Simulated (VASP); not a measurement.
A run of VASP 6.6.1 is set up as follows.

Contents of INCAR:

```
PREC = Accurate
ENCUT = 520
EDIFF = 1E-6
ISMEAR = 1
SIGMA = 0.1
LREAL = Auto
LASPH = True
NELM = 60
ALGO = Normal
ISIF = 2
LWAVE = False
LCHARG = False
GGA = PE
NBANDS = 230
```

The input KPOINTS:

```
Automatic mesh
0
Gamma
  2 2 2
```

File POSCAR:

```
AlCo
1.0
   -5.7030922953      5.7030922953      5.7030922953
    5.7030922953     -5.7030922953      5.7030922953
    5.7030922953      5.7030922953     -5.7030922953
Al Co
32 32
Direct
    0.0000000000      0.0000000000      0.0000000000
    0.0000000000      0.2500000000      0.2500000000
    0.2500000000      0.0000000000      0.2500000000
    0.2500000000      0.2500000000      0.0000000000
    0.0000000000      0.0000000000      0.5000000000
    0.0000000000      0.2500000000      0.7500000000
    0.2500000000      0.0000000000      0.7500000000
    0.2500000000      0.2500000000      0.5000000000
    0.0000000000      0.5000000000      0.0000000000
    0.0000000000      0.7500000000      0.2500000000
    0.2500000000      0.5000000000      0.2500000000
    0.2500000000      0.7500000000      0.0000000000
    0.0000000000      0.5000000000      0.5000000000
    0.0000000000      0.7500000000      0.7500000000
    0.2500000000      0.5000000000      0.7500000000
    0.2500000000      0.7500000000      0.5000000000
    0.5000000000      0.0000000000      0.0000000000
    0.5000000000      0.2500000000      0.2500000000
    0.7500000000      0.0000000000      0.2500000000
    0.7500000000      0.2500000000      0.0000000000
    0.5000000000      0.0000000000      0.5000000000
    0.5000000000      0.2500000000      0.7500000000
    0.7500000000      0.0000000000      0.7500000000
    0.7500000000      0.2500000000      0.5000000000
    0.5000000000      0.5000000000      0.0000000000
    0.5000000000      0.7500000000      0.2500000000
    0.7500000000      0.5000000000      0.2500000000
    0.7500000000      0.7500000000      0.0000000000
    0.5000000000      0.5000000000      0.5000000000
    0.5000000000      0.7500000000      0.7500000000
    0.7500000000      0.5000000000      0.7500000000
    0.7500000000      0.7500000000      0.5000000000
    0.0000000000      0.0000000000      0.2500000000
    0.0000000000      0.2500000000      0.0000000000
    0.2500000000      0.0000000000      0.0000000000
    0.2500000000      0.2500000000      0.2500000000
    0.0000000000      0.0000000000      0.7500000000
    0.0000000000      0.2500000000      0.5000000000
    0.2500000000      0.0000000000      0.5000000000
    0.2500000000      0.2500000000      0.7500000000
    0.0000000000      0.5000000000      0.2500000000
    0.0000000000      0.7500000000      0.0000000000
    0.2500000000      0.5000000000      0.0000000000
    0.2500000000      0.7500000000      0.2500000000
    0.0000000000      0.5000000000      0.7500000000
    0.0000000000      0.7500000000      0.5000000000
    0.2500000000      0.5000000000      0.5000000000
    0.2500000000      0.7500000000      0.7500000000
    0.5000000000      0.0000000000      0.2500000000
    0.5000000000      0.2500000000      0.0000000000
    0.7500000000      0.0000000000      0.0000000000
    0.7500000000      0.2500000000      0.2500000000
    0.5000000000      0.0000000000      0.7500000000
    0.5000000000      0.2500000000      0.5000000000
    0.7500000000      0.0000000000      0.5000000000
    0.7500000000      0.2500000000      0.7500000000
    0.5000000000      0.5000000000      0.2500000000
    0.5000000000      0.7500000000      0.0000000000
    0.7500000000      0.5000000000      0.0000000000
    0.7500000000      0.7500000000      0.2500000000
    0.5000000000      0.5000000000      0.7500000000
    0.5000000000      0.7500000000      0.5000000000
    0.7500000000      0.5000000000      0.5000000000
    0.7500000000      0.7500000000      0.7500000000
```

Potentials or basis: VASP PAW PBE potentials, release 64 (Al, Co).

Launch:

```sh
$ cat potpaw_PBE.64/Al/POTCAR potpaw_PBE.64/Co/POTCAR > POTCAR
$ mpirun -np 1 vasp_std > vasp.out
```

**Question.** Estimate the pressure.

**Answer.** 0.2 GPa.

**Question.** What does it give for the band gap on the k mesh?

**Answer.** Zero (bands 192 and 193 overlap by 0.31 eV).

Caveat: the k points lie up to 0.39 Å⁻¹ apart; the run has no spin polarisation. Spin polarisation is off, so any magnetic state and its effect on volume and gap are missing.

The PBE single point behind this (64 atoms in its input) took 31 min of wall time on one MPI rank of Intel Xeon Platinum 8259CL (Skylake/Cascade Lake). The host was shared with other jobs, which can slow a run.
